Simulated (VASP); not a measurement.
# NbC (Fm-3m) in VASP: settings compared

Aim: see how the results for NbC move with the level of theory and the settings. Levels: PBE+D3(BJ), revPBE, PBE. Tasks: single point.

Program: VASP 6.6.1. These are calculated values, not measurements. Logs are shortened: lines on timing, memory, paths and dates and some standing lists are left out, and cuts for length are marked.

## (1) The cell of the first run

The structure is cubic, space group Fm-3m (No. 225). The conventional cell has a = 4.449 Å, b = 4.449 Å, c = 4.449 Å, α = 90.00°, β = 90.00°, γ = 90.00°. Nb (site symmetry m-3m) has 6 C at 2.22 Å within 2.9 Å. C (site symmetry m-3m) has 6 Nb at 2.22 Å within 2.9 Å.

## (2) Single point, PBE+D3(BJ)

INCAR

```
SYSTEM = NbC
PREC = Accurate
ENCUT = 600
EDIFF = 1E-6
ISMEAR = -1
SIGMA = 0.05
LREAL = .False.
LASPH = .True.
NELM = 120
ALGO = Normal
ISIF = 2
LWAVE = .False.
LCHARG = .False.
GGA = PE
IVDW = 12
NBANDS = 16
GGA_COMPAT = .False.
```

KPOINTS

```
Automatic mesh
0
Gamma
  10 10 10
  0 0 0
```

POSCAR

```
NbC
1.0
    0.0000000000      2.2246006443      2.2246006443
    2.2246006443      0.0000000000      2.2246006443
    2.2246006443      2.2246006443      0.0000000000
Nb C
1 1
Direct
    0.0000000000      0.0000000000      0.0000000000
    0.5000000000      0.5000000000      0.5000000000
```

Potentials or basis: VASP PAW PBE potentials, release 64 (Nb_sv, C).

Run with:

```console
$ cat potpaw_PBE.64/Nb_sv/POTCAR potpaw_PBE.64/C/POTCAR > POTCAR
$ mpirun -np 1 vasp_std > vasp.out
```

OUTCAR:

```text
SYSTEM = NbC
   PREC = Accurate
   ENCUT = 600
   EDIFF = 1E-6
   ISMEAR = -1
   LREAL = .False.
   LASPH = .True.
   NELM = 120
   ISIF = 2
   GGA = PE
   IVDW = 12
 IVDW          = 12

 ion  position               nearest neighbor table
   1  0.000  0.000  0.000-   2 2.22   2 2.22   2 2.22   2 2.22   2 2.22   2 2.22
   2  0.500  0.500  0.500-   1 2.22   1 2.22   1 2.22   1 2.22   1 2.22   1 2.22

  LATTYP: Found a face centered cubic cell.
 ALAT       =     4.4492012886

  Lattice vectors:

 A1 = (   0.0000000000,   2.2246006443,   2.2246006443)
 A2 = (   2.2246006443,   0.0000000000,   2.2246006443)
 A3 = (   2.2246006443,   2.2246006443,   0.0000000000)

Analysis of symmetry for initial positions (statically):
=====================================================================
 Subroutine PRICEL returns:
 Original cell was already a primitive cell.

 Routine SETGRP: Setting up the symmetry group for a
 face centered cubic supercell.

 Subroutine GETGRP returns: Found 48 space group operations
 (whereof 48 operations were pure point group operations)
 out of a pool of 48 trial point group operations.

The static configuration has the point symmetry O_h .

Analysis of symmetry for dynamics (positions and initial velocities):
=====================================================================
 Subroutine PRICEL returns:
 Original cell was already a primitive cell.

 Routine SETGRP: Setting up the symmetry group for a
 face centered cubic supercell.

 Subroutine GETGRP returns: Found 48 space group operations
 (whereof 48 operations were pure point group operations)
 out of a pool of 48 trial point group operations.

The dynamic configuration has the point symmetry O_h .

 Subroutine INISYM returns: Found 48 space group operations
 (whereof 48 operations are pure point group operations),
 and found     1 'primitive' translations

----------------------------------------------------------------------------------------

                                     Primitive cell

  volume of cell :      22.0184

  direct lattice vectors                    reciprocal lattice vectors
     0.000000000  2.224600644  2.224600644    -0.224759442  0.224759442  0.224759442
     2.224600644  0.000000000  2.224600644     0.224759442 -0.224759442  0.224759442
     2.224600644  2.224600644  0.000000000     0.224759442  0.224759442 -0.224759442

  length of vectors
     3.146060402  3.146060402  3.146060402     0.389294773  0.389294773  0.389294773

  position of ions in fractional coordinates (direct lattice)
     0.000000000  0.000000000  0.000000000
     0.500000000  0.500000000  0.500000000

  ion indices of the primitive-cell ions
   primitive index   ion index
                 1           1
                 2           2

----------------------------------------------------------------------------------------

 KPOINTS: Automatic mesh

Automatic generation of k-mesh.
 Grid dimensions read from file:
 generate k-points for:   10   10   10

 Generating k-lattice:

  Cartesian coordinates                     Fractional coordinates (reciprocal lattice)
    -0.022475944  0.022475944  0.022475944     0.100000000  0.000000000  0.000000000
     0.022475944 -0.022475944  0.022475944     0.000000000  0.100000000  0.000000000
     0.022475944  0.022475944 -0.022475944     0.000000000  0.000000000  0.100000000

  Length of vectors
     0.038929477  0.038929477  0.038929477

  Shift w.r.t. Gamma in fractional coordinates (k-lattice)
     0.000000000  0.000000000  0.000000000

 Subroutine IBZKPT returns following result:
 ===========================================

 Found     47 irreducible k-points:

 Following reciprocal coordinates:
            Coordinates               Weight
  0.000000  0.000000  0.000000      1.000000
  0.100000  0.000000  0.000000      8.000000
  0.200000  0.000000  0.000000      8.000000
  0.300000  0.000000  0.000000      8.000000
  0.400000  0.000000  0.000000      8.000000
  0.500000  0.000000  0.000000      4.000000
[... 16 lines left out ...]
  0.300000  0.300000  0.000000      6.000000
  0.400000  0.300000  0.000000     24.000000
 [... further k-points ...]
   k-points           NKPTS =     47   k-points in BZ     NKDIM =     47   number of bands    NBANDS=     16
   number of dos      NEDOS =    301   number of ions     NIONS =      2
   total plane-waves  NPLWV =  21952
   dimension x,y,z NGX =    28 NGY =   28 NGZ =   28
   dimension x,y,z NGXF=    56 NGYF=   56 NGZF=   56
   ions per type =               1   1
   NGX,Y,Z   is equivalent  to a cutoff of  14.80, 14.80, 14.80 a.u.
   NGXF,Y,Z  is equivalent  to a cutoff of  29.59, 29.59, 29.59 a.u.
 SYSTEM =  NbC
   PREC   = accura    normal or accurate (medium, high low for compatibility)
   ISTART =      0    job   : 0-new  1-cont  2-samecut
   ICHARG =      2    charge: 1-file 2-atom 10-const
   ISPIN  =      1    spin polarized calculation?
   LNONCOLLINEAR =      F non collinear calculations
   LSORBIT =      F    spin-orbit coupling
   LASPH  =      T    aspherical Exc in radial PAW
   ENCUT  =  600.0 eV  44.10 Ry    6.64 a.u.   6.28  6.28  6.28*2*pi/ulx,y,z
   NELM   =    120;   NELMIN=  2; NELMDL= -5     # of ELM steps
   EDIFF  = 0.1E-05   stopping-criterion for ELM
   LREAL  =      F    real-space projection
   EDIFFG = 0.1E-04   stopping-criterion for IOM
   NSW    =      0    number of steps for IOM
   IBRION =     -1    ionic relax: 0-MD 1-quasi-New 2-CG
   NFREE  =      0    steps in history (QN), initial steepest desc. (CG)
   ISIF   =      2    stress and relaxation
   ISYM   =      2    0-nonsym 1-usesym 2-fastsym
   POTIM  = 0.5000    time-step for ionic-motion
   TEBEG  =    0.0;   TEEND  =   0.0 temperature during run
   PSTRESS=    0.0 pullay stress
   NELECT =      17.0000    total number of electrons
   NUPDOWN=      -1.0000    fix difference up-down
   EMIN   =  10.00;   EMAX   =-10.00  energy-range for DOS
   EFERMI =   0.00;   METHOD = LEGACY
   ISMEAR =    -1;   SIGMA  =   0.05  broadening in eV -4-tet -1-fermi 0-gaus
   EFERMI_NEDOS =   21; number of points for ismear=-14 and -15
   IALGO  =     38    algorithm
   IMIX   =      4    mixing-type and parameters
     AMIX     =   0.40;   BMIX     =  1.00
     AMIX_MAG =   1.60;   BMIX_MAG =  1.00
  volume/ion in A,a.u.               =      11.01        74.29
  Fermi-wavevector in a.u.,A,eV,Ry     =   1.501859  2.838101 30.689024  2.255580
  Thomas-Fermi vector in A             =   2.613175
   LORBIT       =      0    0 simple, 1 ext, 2 COOP (PROOUT), +10 PAW based schemes
   GGA     = PE    functional components
   LHFCALC =     F    Hartree Fock is set to
   AEXX    =    0.0000 exact exchange contribution
   IVDW    =    12    specifies the selected vdW correction
   LEPSILON=     F    determine dielectric tensor
   LRPA    =     F    only Hartree local field effects (RPA)
 non-spin polarized calculation
  energy-cutoff  :      600.00
  volume of cell :       22.02
 maximum number of plane-waves:       754
 NGX is ok and might be reduce to    28
   NGX = 13   NGY = 13   NGZ = 13

 number of electron      17.0000001 magnetization

 Free energy of the ion-electron system (eV)
  ---------------------------------------------------
  ext. energy  EPLUGINS =         0.00000000
  ---------------------------------------------------
  free energy    TOTEN  =       -20.54758754 eV

  energy without entropy =      -20.54480588  energy(sigma->0) =      -20.54619671

 E-fermi :  12.7148     XC(G=0): -13.1600

 val. band max:       12.6061199458   @ k =  -0.4000   0.4000   0.1000
 cond. band min:      12.8827678950   @ k =  -0.2000   0.2000   0.0000
 fundamental gap:      0.2766479491
 Fermi energy:        12.7147965082

 k-point     1 :       0.0000    0.0000    0.0000
  band No.  band energies     occupation
      1     -42.9626      2.00000
      2     -18.6577      2.00000
      3     -18.6577      2.00000
      4     -18.6577      2.00000
      5      -0.7419      2.00000
      6      11.4469      2.00000
[... 8 lines left out ...]
     15      22.7768      0.00000
     16      35.2271      0.00000

 k-point     2 :       0.1000    0.0000    0.0000
  band No.  band energies     occupation
      1     -42.9519      2.00000
      2     -18.7475      2.00000
      3     -18.6660      2.00000
      4     -18.6660      2.00000
      5      -0.4850      2.00000
      6      10.4632      2.00000
[... 8 lines left out ...]
     15      23.3868      0.00000
     16      33.4815      0.00000

 k-point     3 :       0.2000    0.0000    0.0000
  band No.  band energies     occupation
      1     -42.9237      2.00000
      2     -18.9767      2.00000
      3     -18.6876      2.00000
      4     -18.6876      2.00000
      5       0.2266      2.00000
      6       8.8730      2.00000
[... 8 lines left out ...]
     15      24.7740      0.00000
     16      31.3889      0.00000

 k-point     4 :       0.3000    0.0000    0.0000
  band No.  band energies     occupation
      1     -42.8886      2.00000
      2     -19.2491      2.00000
      3     -18.7141      2.00000
      4     -18.7141      2.00000
      5       1.2415      2.00000
      6       7.2785      2.00000
[... 8 lines left out ...]
     15      26.1132      0.00000
     16      28.6934      0.00000

 k-point     5 :       0.4000    0.0000    0.0000
  band No.  band energies     occupation
      1     -42.8599      2.00000
      2     -19.4616      2.00000
      3     -18.7354      2.00000
      4     -18.7354      2.00000
      5       2.3448      2.00000
      6       5.8816      2.00000
[... 8 lines left out ...]
     15      26.3736      0.00000
     16      26.3736      0.00000

 k-point     6 :       0.5000    0.0000    0.0000
  band No.  band energies     occupation
      1     -42.8490      2.00000
      2     -19.5410      2.00000
      3     -18.7435      2.00000
      4     -18.7435      2.00000
      5       3.0033      2.00000
      6       5.1373      2.00000
[... 8 lines left out ...]
     15      25.3809      0.00000
     16      25.3809      0.00000

 k-point     7 :       0.1000    0.1000    0.0000
  band No.  band energies     occupation
      1     -42.9483      2.00000
      2     -18.7411      2.00000
      3     -18.6868      2.00000
      4     -18.6868      2.00000
      5      -0.4100      2.00000
      6       9.9805      2.00000
[... 8 lines left out ...]
     15      23.5941      0.00000
     16      33.1611      0.00000

 k-point     8 :       0.2000    0.1000    0.0000
  band No.  band energies     occupation
      1     -42.9259      2.00000
      2     -18.9109      2.00000
      3     -18.7184      2.00000
      4     -18.7014      2.00000
      5       0.1155      2.00000
      6       8.6717      2.00000
[... 8 lines left out ...]
     15      24.7484      0.00000
     16      31.0295      0.00000

 k-point     9 :       0.3000    0.1000    0.0000
  band No.  band energies     occupation
      1     -42.8931      2.00000
      2     -19.1608      2.00000
      3     -18.7488      2.00000
      4     -18.7275      2.00000
      5       0.9626      2.00000
      6       7.4506      2.00000
[... 8 lines left out ...]
     15      25.9349      0.00000
     16      28.8833      0.00000
[... 172 lines left out ...]
 k-point    19 :       0.5000    0.2000    0.0000
  band No.  band energies     occupation
      1     -42.8361      2.00000
      2     -19.4109      2.00000
      3     -18.9203      2.00000
      4     -18.8188      2.00000
      5       1.9690      2.00000
      6       6.3953      2.00000
[... 8 lines left out ...]
     15      26.0017      0.00000
     16      27.3106      0.00000

 k-point    20 :      -0.4000    0.2000    0.0000
  band No.  band energies     occupation
      1     -42.8338      2.00000
      2     -19.4166      2.00000
      3     -18.9671      2.00000
      4     -18.7886      2.00000
      5       2.2395      2.00000
      6       6.0824      2.00000
[... 8 lines left out ...]
     15      25.7819      0.00000
     16      27.1828      0.00000

 k-point    21 :      -0.3000    0.2000    0.0000
  band No.  band energies     occupation
      1     -42.8492      2.00000
      2     -19.3280      2.00000
      3     -18.9642      2.00000
      4     -18.7448      2.00000
      5       2.0151      2.00000
      6       6.2983      2.00000
[... 8 lines left out ...]
     15      25.5522      0.00000
     16      27.3941      0.00000

 k-point    22 :      -0.2000    0.2000    0.0000
  band No.  band energies     occupation
      1     -42.8764      2.00000
      2     -19.1990      2.00000
      3     -18.8893      2.00000
      4     -18.7040      2.00000
      5       1.3798      2.00000
      6       7.0660      2.00000
[... 8 lines left out ...]
     15      25.7181      0.00000
     16      27.5317      0.00000

 k-point    23 :       0.3000    0.3000    0.0000
  band No.  band energies     occupation
      1     -42.8640      2.00000
      2     -19.1861      2.00000
      3     -18.8554      2.00000
      4     -18.8554      2.00000
      5       0.8634      2.00000
      6       7.3145      2.00000
[... 8 lines left out ...]
     15      27.3043      0.00000
     16      28.1184      0.00000

 k-point    24 :       0.4000    0.3000    0.0000
  band No.  band energies     occupation
      1     -42.8414      2.00000
      2     -19.2961      2.00000
      3     -18.9139      2.00000
      4     -18.8867      2.00000
      5       0.9977      2.00000
      6       7.5389      2.00000
[... 8 lines left out ...]
     15      25.6130      0.00000
     16      28.3319      0.00000

 [... further k-points ...]

------------------------ aborting loop because EDIFF is reached ----------------------------------------

 Edisp (eV)   -0.99281

 E8    (eV) :    -0.4385

  FORCE on cell =-STRESS in cart. coord.  units (eV):
  Direction    XX          YY          ZZ          XY          YZ          ZX
  --------------------------------------------------------------------------------------
  -------------------------------------------------------------------------------------
  Total      -0.09846    -0.09846    -0.09846    -0.00000    -0.00000    -0.00000
  in kB      -7.16473    -7.16473    -7.16473    -0.00000    -0.00000    -0.00000
  external pressure =       -7.16 kB  Pullay stress =        0.00 kB

 VOLUME and BASIS-vectors are now :
 -----------------------------------------------------------------------------
  energy-cutoff  :      600.00
  volume of cell :       22.02
      direct lattice vectors                 reciprocal lattice vectors
     0.000000000  2.224600644  2.224600644    -0.224759442  0.224759442  0.224759442
     2.224600644  0.000000000  2.224600644     0.224759442 -0.224759442  0.224759442
     2.224600644  2.224600644  0.000000000     0.224759442  0.224759442 -0.224759442

 POSITION                                       TOTAL-FORCE (eV/Angst)
 -----------------------------------------------------------------------------------
      0.00000      0.00000      0.00000         0.000000      0.000000      0.000000
      2.22460      2.22460      2.22460         0.000000      0.000000     -0.000000
 -----------------------------------------------------------------------------------
    total drift:                               -0.000000      0.000000      0.000000

  FREE ENERGIE OF THE ION-ELECTRON SYSTEM (eV)
  ---------------------------------------------------
  free  energy   TOTEN  =       -21.5404011800 eV

  energy  without entropy=      -21.5376195187  energy(sigma->0) =      -21.53901035
```

Run time: 22 s. Hardware: 1 thread of Intel Xeon Platinum 8259CL at 2.50GHz (Skylake/Cascade Lake), shared host; peak memory 0.17 GiB.

What came out:

* Free energy: -21.5404 eV
* Pressure: -0.7 GPa
* Band gap on the k mesh: zero (an odd number of electrons rules out a gap without spin polarisation)
* Dispersion energy per atom: -0.496 eV

Caveat: an odd number of electrons without spin polarisation forces a metal; a magnetic or distorted state may lie lower.

## (3) Single point, revPBE

This run uses another cell than the first one, of 11.38 Å³/atom.

INCAR

```
PREC = Accurate
ENCUT = 600
EDIFF = 1E-6
ISMEAR = -1
SIGMA = 0.05
LREAL = F
LASPH = T
NELM = 120
ALGO = Normal
ISIF = 2
LWAVE = F
LCHARG = T
GGA = RE
LELF = T
LVHAR = T
NBANDS = 16
GGA_COMPAT = F
```

KPOINTS

```
regular mesh
0
Gamma
  10 10 10
```

POSCAR

```
NbC
1.0
    0.0000000000      2.2490518454      2.2490518454
    2.2490518454      0.0000000000      2.2490518454
    2.2490518454      2.2490518454      0.0000000000
Nb C
1 1
Direct
    0.0000000000      0.0000000000      0.0000000000
    0.5000000000      0.5000000000      0.5000000000
```

Potentials or basis: VASP PAW PBE potentials, release 64 (Nb_sv, C).

Run with:

```console
$ cat potpaw_PBE.64/Nb_sv/POTCAR potpaw_PBE.64/C/POTCAR > POTCAR
$ mpirun -np 1 vasp_std > vasp.out
```

Wall time 24 s (1 thread of Intel Xeon Platinum 8259CL at 2.50GHz (Skylake/Cascade Lake), shared host); peak memory 0.16 GiB.

Results (log left out):

```
Free energy            : -19.7427 eV
Pressure               : -0.7 GPa
Band gap on the k mesh : zero (an odd number of electrons rules out a gap without spin polarisation)
```

Levels at points of the mesh, in eV from the Fermi level:
| k point | band 6 | band 7 | band 8 | band 9 | band 10 | band 11 | band 12 | band 13 |
| --- | --- | --- | --- | --- | --- | --- | --- | --- |
| (0.00, 0.00, 0.00) | -1.21 | -1.21 | -1.21 | -0.14 | -0.14 | -0.14 | 0.39 | 0.39 |
| (0.50, 0.00, 0.00) | -7.38 | -4.96 | -4.96 | 2.13 | 2.13 | 3.53 | 5.78 | 8.78 |
| (0.50, 0.50, 0.00) | -4.01 | -3.80 | -1.24 | -1.24 | 1.97 | 3.19 | 3.19 | 6.29 |

Caveat: the PAW data sets were made with another functional, which shifts forces and pressure a little; an odd number of electrons without spin polarisation forces a metal; a magnetic or distorted state may lie lower.

[end of part 1 of 2]

The gap in the log of VASP goes by the Fermi energy; the results here count the filled bands.